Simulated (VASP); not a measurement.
**YN: single point with r2SCAN**

The system is YN.

```xyz
2
Lattice="0.0000 2.6337 2.6867 2.6337 0.0000 2.6867 2.6337 2.6337 0.0000" Properties=species:S:1:pos:R:3 pbc="T T T"
Y     0.0000    0.0000    0.0000
N     1.3169    1.3169    1.3433
```

This cell differs from its parent crystal: uniaxial z strain +2.0%.

```json
{"Program": "VASP 6.6.1", "Task": "single point", "Functional": "r2SCAN", "Potentials or basis": "VASP PAW PBE potentials, release 64 (Y_sv, N)", "Cutoff": "660 eV", "k mesh": "8 × 8 × 8", "Occupations": "gaussian, width 0.01 eV", "Spin": "no spin polarisation"}
```

| Quantity | Value |
| --- | --- |
| Pressure | -2.8 GPa |
| Band gap on the k mesh | 2.44 eV (least direct gap 2.53 eV) |

Stress tensor (GPa, compression positive):
```
-2.52  0.00  0.00
 0.00 -2.52  0.00
 0.00  0.00 -3.32
```

Levels at points of the mesh, in eV from the valence-band top:
| k point | band 4 | band 5 | band 6 | band 7 | band 8 | band 9 | band 10 | band 11 | band 12 | band 13 |
| --- | --- | --- | --- | --- | --- | --- | --- | --- | --- | --- |
| (0.00, 0.00, 0.00) | -20.88 | -12.59 | -1.56 | -1.53 | -1.53 | 2.44 | 5.77 | 5.98 | 8.83 | 9.10 |
| (0.50, 0.00, 0.00) | -20.96 | -11.84 | -1.53 | -1.08 | -1.00 | 4.69 | 6.18 | 6.20 | 7.18 | 8.15 |
| (0.50, 0.50, 0.00) | -21.07 | -11.57 | -2.55 | -0.02 | -0.02 | 2.56 | 5.58 | 7.46 | 7.84 | 7.84 |
| (0.50, 0.00, 0.50) | -21.07 | -11.60 | -2.54 | -0.08 | -0.04 | 2.65 | 5.63 | 7.46 | 7.82 | 7.87 |

It took 84 s on 1 thread of Intel(R) Xeon(R) Platinum 8375C CPU @ 2.90GHz (Ice Lake), with other jobs on the host, peak memory 0.23 GiB.

Caveat: the cell differs from its parent crystal (uniaxial z strain +2.0%); the structure was generated, so it needn't be the stable form of YN; the PAW data sets were made with another functional, which shifts forces and pressure a little. A k mesh can miss the band edges.
